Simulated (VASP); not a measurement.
Write the native input for VASP 6.6.1 that does the following.

```yaml
Task: single point
Functional: PBE
Potentials_or_basis: VASP PAW PBE potentials, release 64 (C, N, H)
Cutoff: 520 eV
k_mesh: 1 × 1 × 1, shifted
Occupations: gaussian, width 0.01 eV
Spin: no spin polarisation
Dipole_correction: no
Further_INCAR_settings: LREAL = Auto; ALGO = Normal; EDIFF = 1e-06; NBANDS = 87
```

The structure of HC31N (a cell with a defect) lies in POSCAR:

```
HC31N
1.0
   -3.5716218700      3.5716218700      3.5716218700
    3.5716218700     -3.5716218700      3.5716218700
    3.5716218700      3.5716218700     -3.5716218700
C N H
31 1 1
Direct
    0.0031046918     -0.0070464995      0.0035044044
    0.0031175595      0.2541358388      0.7423192101
    0.0028718125      0.5057571663      0.5029150181
    0.0028782611      0.7535408459      0.2551361495
    0.2528175786      0.0034294102      0.7528211126
    0.2547613685      0.2538890260      0.5029299232
    0.1833965689      0.4344303799      0.1837867987
    0.2547618113      0.7535564498      0.0032928895
    0.5094908291      0.0064744860      0.5098629250
    0.5025282848      0.2538852768      0.2551230088
    0.5025233988      0.5057470488      0.0032759240
    0.5094920529      0.7605016053      0.7558715933
    0.7524082908      0.0034232598      0.2531948651
    0.7419588727      0.2541340373      0.0035138782
    0.7524189133      0.5038318734      0.7528193432
    0.7554400034      0.7605110507      0.5098880893
    0.0068155830      0.0027020226      0.7520361904
    0.0013293511      0.2523225916      0.4972382519
   -0.0064121484      0.5037575037      0.2531437908
    0.0013356751      0.7478682405      0.0017401218
    0.2547042154      0.0022943148      0.5044450876
    0.2527544674      0.2446093379      0.2531368788
    0.2527532487      0.5037654397     -0.0060183510
    0.2547007216      0.7550730281      0.7516887277
    0.5040706408      0.0023321211      0.2551056606
    0.4968614741      0.2523364267      0.0017405556
    0.5040608799      0.5057292358      0.7517136960
    0.7516501970      0.0026799384      0.0072079032
    0.7516554548      0.2578184121      0.7520256600
    0.7513053094      0.5057224901      0.5044476076
    0.7512975192      0.7550694161      0.2550975604
    0.5357715879      0.7867900804      0.5361694147
    0.0163100794      0.2673315121      0.0167237301
```

The input as run:

INCAR

```
ALGO = Normal
EDIFF = 1E-6
ENCUT = 520
GGA = PE
GGA_COMPAT = False
ISIF = 2
ISMEAR = 0
LASPH = True
LCHARG = False
LREAL = Auto
LWAVE = False
NBANDS = 87
NELM = 120
PREC = Accurate
SIGMA = 0.01
```

KPOINTS

```
Automatic mesh
0
Gamma
  1 1 1
  0.25 0.25 0.25
```

Potentials or basis: VASP PAW PBE potentials, release 64 (C, N, H).

Launch:

```sh
$ cat potpaw_PBE.64/C/POTCAR potpaw_PBE.64/N/POTCAR potpaw_PBE.64/H/POTCAR > POTCAR
$ mpirun -np 1 vasp_std > vasp.out
```

Results of the run:

The pressure is 10.8 GPa, the largest force is 0.065 eV/Å and the band gap on the k mesh is 5.19 eV.

Caveat: the k points lie up to 1.24 Å⁻¹ apart.

Wall time 2.1 min on 1 thread of Intel Xeon 8481C, on a shared host, peak memory 0.31 GiB.
